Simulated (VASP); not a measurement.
A run of VASP 6.6.1:

Contents of INCAR:

```
PREC = Accurate ; ENCUT = 500
EDIFF = 1E-7 ; ISMEAR = 0
SIGMA = 0.02 ; LREAL = False
LASPH = True ; NELM = 120
ALGO = Normal ; ISIF = 3
LWAVE = False ; LCHARG = False
IBRION = 2 ; NSW = 80
EDIFFG = -0.01 ; PSTRESS = 150.0
GGA_COMPAT = False ; NELMIN = 4
```

KPOINTS

```
regular mesh
0
Gamma
  4 4 4
```

The input POSCAR:

```
GaSb3
1.0
    4.7000000000      0.0000000000      0.0000000000
    0.0000000000      4.7000000000      0.0000000000
    0.0000000000      0.0000000000      4.7000000000
Ga Sb
1 3
Direct
    0.0000000000      0.0000000000      0.0000000000
    0.0000000000      0.5000000000      0.5000000000
    0.5000000000      0.0000000000      0.5000000000
    0.5000000000      0.5000000000      0.0000000000
```

Potentials or basis: VASP PAW LDA potentials, release 64 (Ga_d, Sb).

Command:

```console
$ cat potpaw_LDA.64/Ga_d/POTCAR potpaw_LDA.64/Sb/POTCAR > POTCAR
$ mpirun -np 1 vasp_std > vasp.out
```

Hardware: 1 thread of Intel Xeon 8481C, with other jobs on the host.

Q: How long does it take, and how much memory?

A: Run time: 42 s on 1 thread of Intel Xeon 8481C, on a shared host, peak memory 0.19 GiB. Counts: scf iterations 55, k points 10, ion steps 5.
